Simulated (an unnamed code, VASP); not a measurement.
**B3C: VASP beside the unnamed code**

```
B C
1.0
     0.00000    2.72126    2.72126
     2.72126    0.00000    2.72126
     2.72126    2.72126    0.00000
B C
3 1
Cartesian
  1.3606 1.3606 1.3606
  4.0819 4.0819 4.0819
  2.7213 2.7213 2.7213
  0.0000 0.0000 0.0000
```

Change from the starting cell: species swapped into the Li3Rh type (Fm-3m, No. 225).

Alike in both runs: task relaxation of cell and atoms; functional PBE; k mesh 6 × 6 × 6; occupations gaussian, width 0.2 eV; no spin polarisation.

|  | VASP | unnamed code |
| --- | --- | --- |
| version | VASP 6.6.1 | unnamed code |
| potentials or method | VASP PAW PBE potentials, release 64 (B, C), cutoff 600 eV | scalar-relativistic, plane waves, PAW |
| valence electrons in the cell | 13 | 13 |

VASP gave:

| Property | Result |
| --- | --- |
| gap on the k mesh at the Fermi level, each at its own relaxed structure (eV) | none |
| relaxed volume (Å³/atom) | 6.45 |
| relaxed cell length with the largest relative difference (Å) | 3.318 |

What did the unnamed code give for the same quantities?

gap on the k mesh at the Fermi level, each at its own relaxed structure (eV): none; relaxed volume (Å³/atom): 6.48; relaxed cell length with the largest relative difference (Å): 3.321.

A gap of «none» marks a metal or a gap that the smearing closes.

Noted on VASP's run: the volume moved by over 15 %.

Run times:

|  | VASP | unnamed code |
| --- | --- | --- |
| wall time | not given | 15 s |
| run on | 1 core | 1 thread |
| processor | AMD EPYC 9R45 (Zen 5) | Intel Xeon at 2.5 GHz (Skylake/Cascade Lake) |
| launch command | `mpirun -np 1 vasp_std > vasp.out` | `dft run input.yaml --threads 1 --pin off --max-ram 2560MiB --backend cpu --events-out ev --progress --plain --runs-dir out` |

Each time is that of a single run on a host shared with other jobs, which can slow it. The unnamed code's time covers its whole relaxation, of 8 steps. The unnamed code was a development build. These times show the scale of the cost.
